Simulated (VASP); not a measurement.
Wanted: the native input for a VASP 6.6.1 run.

```
Task                   : single point
Functional             : PBE
Potentials or basis    : VASP PAW PBE potentials, release 64 (Ga_d, P)
Cutoff                 : 500 eV
k mesh                 : 10 × 4 × 4
Occupations            : gaussian, width 0.2 eV
Spin                   : no spin polarisation
Dipole correction      : no
Further INCAR settings : ALGO = Normal; EDIFF = 1e-06; NBANDS = 18
```

The structure of GaP2 lies in POSCAR:

```
GaP2
1.0
    2.4241891883      0.0000000000      0.0000000000
    0.0000000000      5.0146470612      0.0000000000
    0.0000000000      0.0000000000      5.0442899824
Ga P
1 2
Direct
    0.5000000000      0.0000000000      0.0000000000
    0.5000000000      0.0000000000      0.5000000000
    0.5000000000      0.5000000000      0.0000000000
```

The cell was generated, and may not be a known phase.

These files were run (other wordings do the same):

INCAR

```
  ALGO = Normal
  EDIFF = 1E-6
  ENCUT = 500
  GGA = PE
  GGA_COMPAT = F
  ISIF = 2
  ISMEAR = 0
  LASPH = T
  LCHARG = F
  LREAL = F
  LWAVE = F
  NBANDS = 18
  NELM = 120
  PREC = Accurate
  SIGMA = 0.2
```

KPOINTS

```
k-points
0
Gamma
  10 4 4
```

Potentials or basis: VASP PAW PBE potentials, release 64 (Ga_d, P).

Run with:

```console
$ cat potpaw_PBE.64/Ga_d/POTCAR potpaw_PBE.64/P/POTCAR > POTCAR
$ mpirun -np 1 vasp_std > vasp.out
```

It gave:

```json
{"Pressure": "0.1 GPa", "Band gap on the k mesh": "zero (an odd number of electrons rules out a gap without spin polarisation)"}
```

Caveat: an odd number of electrons without spin polarisation forces a metal; a magnetic or distorted state may lie lower.

It took 77 s on 1 thread of Intel Xeon 8481C, on a shared host, peak memory 0.2 GiB.
